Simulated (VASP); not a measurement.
Set up this calculation in VASP 6.6.1, as the native input.

```
Task                   : single point
Functional             : PBE
Dispersion             : D3(BJ)
Potentials or basis    : VASP PAW PBE potentials, release 64 (Ir, S)
Cutoff                 : 520 eV
k mesh                 : 5 × 5 × 1
Occupations            : gaussian, width 0.1 eV
Spin                   : no spin polarisation
Dipole correction      : yes
Further INCAR settings : ALGO = Normal; EDIFF = 1e-07; NBANDS = 69
```

The structure of Ir12S lies in POSCAR:

```
Ir12S
1.0
    5.4309029918      0.0000000000      0.0000000000
    0.0000000000      5.4309029918      0.0000000000
    0.0000000000      0.0000000000     21.0013955423
Ir S
12 1
Direct
    0.2500000000      0.2500000000      0.1904635333
    0.2500000000      0.7500000000      0.1904635333
    0.7500000000      0.2500000000      0.1904635333
    0.7500000000      0.7500000000      0.1904635333
    0.0000000000      0.0000000000      0.2785823619
    0.0000000000      0.5000000000      0.2785823619
    0.5000000000      0.0000000000      0.2785823619
    0.5000000000      0.5000000000      0.2785823619
    0.2500000000      0.2500000000      0.3667087517
    0.2500000000      0.7500000000      0.3667087517
    0.7500000000      0.2500000000      0.3667087517
    0.7500000000      0.7500000000      0.3667087517
    0.4166666667      0.4166666667      0.4857484600
```

These files were run (other wordings do the same):

INCAR

```
SYSTEM = Ir12S
  PREC = Accurate
  ENCUT = 520
  EDIFF = 1E-7
  ISMEAR = 0
  SIGMA = 0.1
  LREAL = .FALSE.
  LASPH = .TRUE.
  NELM = 80
  ALGO = Normal
  ISIF = 2
  LWAVE = .FALSE.
  LCHARG = .TRUE.
  LDIPOL = .TRUE.
  IDIPOL = 3
  DIPOL = 0.5 0.5 0.295
  GGA = PE
  IVDW = 12
  LELF = .TRUE.
  LVHAR = .TRUE.
  LVACPOTAV = .TRUE.
  NBANDS = 69
```

KPOINTS

```
Automatic mesh
0
G
  5 5 1
  0 0 0
```

Potentials or basis: VASP PAW PBE potentials, release 64 (Ir, S).

Launch:

```sh
$ cat potpaw_PBE.64/Ir/POTCAR potpaw_PBE.64/S/POTCAR > POTCAR
$ mpirun -np 1 vasp_std > vasp.out
```

Results of the run:

* Largest force: 3.807 eV/Å
* Band gap on the k mesh: zero (bands 57 and 58 overlap by 1.15 eV)
* Dispersion energy per atom: -0.440 eV

Caveat: spin-orbit coupling is left out, which moves the levels of the heavy elements.

It took 19 min on 1 thread of Intel(R) Xeon(R) 6975P-C (Granite Rapids) (shared host), peak memory 0.67 GiB.
